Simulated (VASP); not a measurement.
ZnS:

```xyz
4
Lattice="2.6781 -2.6781 0.0000 0.0000 0.0000 5.3563 -2.6781 -2.6781 0.0000" Properties=species:S:1:pos:R:3 pbc="T T T"
Zn    0.0000    0.0000    0.0000
Zn    0.0000   -2.6781    2.6781
S    -1.3391   -1.3391    1.3391
S     1.3391   -1.3391    4.0172
```

Base run:

- Program: VASP 6.6.1
- Functional: r2SCAN
- Potentials or basis: VASP PAW PBE potentials, release 64 (Zn, S)
- Cutoff: 440 eV
- k mesh: 4 × 3 × 4
- Occupations: fermi-dirac, width 0.05 eV
- Spin: no spin polarisation

Its results: band gap on the k mesh 2.80 eV; pressure 1.5 GPa.

**Question.** The run is repeated on the same cell with these changes: functional from r2SCAN to PBEsol; cutoff from 440 eV to 400 eV; k mesh from 4 × 3 × 4 to 6 × 4 × 6. What comes out?

**Answer.** Band gap on the k mesh 2.09 eV; pressure 0.0 GPa.

Several settings changed at once.

Caveats: the PAW data sets were made with another functional, which shifts forces and pressure a little.

Wall times with 4 atoms in the input: r2SCAN single point, 44 s; PBEsol single point, 57 s. They ran on one MPI rank of Intel Xeon 8481C. Launch command: `mpirun -np 1 vasp_std > vasp.out`. This isn't a like-for-like benchmark. The hosts were shared with other jobs.
